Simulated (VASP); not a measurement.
Runs of VASP 6.6.1 on HfB2. The structure is that of space group P6/mmm (No. 191), or close to it. The cells are those of the table. 

```csv
cell,gap on the mesh (eV),pressure (GPa)
"a = 3.203, b = 3.203, c = 3.480 Å, angles 90.0, 90.0, 120.0°, 3 atoms",none,-13.9
"a = 3.046, b = 3.046, c = 3.480 Å, angles 90.0, 90.0, 120.0°, 3 atoms",none,(b)
"a = 3.140, b = 3.140, c = 3.515 Å, angles 90.0, 90.0, 120.0°, 3 atoms",none,-6.7
"a = 3.140, b = 3.140, c = 3.445 Å, angles 90.0, 90.0, 120.0°, 3 atoms",none,-2.1
"a = 3.109, b = 3.109, c = 3.480 Å, angles 90.0, 90.0, 120.0°, 3 atoms",none,(a)
```

Alike in all rows: task electric field gradients; level PBEsol; potentials or basis VASP PAW PBE potentials, release 64 (Hf_pv, B); no spin polarisation; k mesh 13 × 13 × 11; cutoff (eV) 420; smearing fermi-dirac 0.05 eV.

**Question.** Estimate the missing entries.

**Answer.** (a) 0.9; (b) 13.3.

Caveats: the PAW data sets were made with another functional, which shifts forces and pressure a little; spin-orbit coupling is left out, which moves the levels of the heavy elements; the stress differs along the axes, from -16 to -10 GPa (at least some runs); the stress differs along the axes, from 3 to 18 GPa (at least some runs); the cell stands under tension (at least some runs); the stress differs along the axes, from -3 to 3 GPa (at least some runs).

A k mesh can miss the band edges, and the runs leave out spin-orbit coupling on Hf.

A gap of «none» marks levels without a gap at the run's occupations.

Time and hardware: 5 timed runs behind this (inputs of 3 atoms) took 28 to 59 s of wall time each (median 33 s), on one MPI rank of Intel Xeon (Emerald Rapids) or Intel Xeon 8481C. Launch command: `mpirun -np 1 vasp_std > vasp.out`. The hosts were shared with other jobs.
